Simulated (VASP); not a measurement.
## SnSe2: single point with PBE+D3(BJ)

System: SnSe2, a slab with vacuum.

```
Sn Se
1.0
     3.74967    0.00000    0.00000
    -1.87483    3.24731    0.00000
     0.00000    0.00000   32.00000
Sn Se
1 2
Direct
  0.00000 0.00000 0.50000
  0.33333 0.66667 0.55408
  0.33333 0.66667 0.44592
```

```yaml
Program: VASP 6.6.1
Task: single point
Functional: PBE
Dispersion: D3(BJ)
Potentials_or_basis: VASP PAW PBE potentials, release 64 (Sn_d, Se)
Cutoff: 400 eV
k_mesh: 6 × 6 × 1
Occupations: gaussian, width 0.1 eV
Spin: no spin polarisation
```

The largest force is 0.015 eV/Å, the band gap on the k mesh is zero (bands 13 and 14 overlap by 0.03 eV) and the dispersion energy per atom is -0.254 eV.

Forces in eV/Å, atoms in the order of the input:
```
Sn   0.000  0.000  0.000
Se   0.000  0.000  0.015
Se   0.000  0.000 -0.015
```

Levels at points of the mesh, in eV from the Fermi level:
```tsv
k point	band 9	band 10	band 11	band 12	band 13	band 14	band 15	band 16	band 17	band 18
(0.00, 0.00, 0.00)	-1.89	-0.75	-0.75	0.03	0.03	0.60	3.67	4.21	4.21	5.06
(0.50, 0.00, 0.00)	-4.15	-3.96	-2.26	-0.71	-0.57	0.01	2.28	3.98	4.89	6.75
```

It took 68 s on 1 thread of Intel Xeon 8481C, on a shared host, peak memory 0.35 GiB.

Caveat: spin-orbit coupling is left out, which moves the levels of the heavy elements.
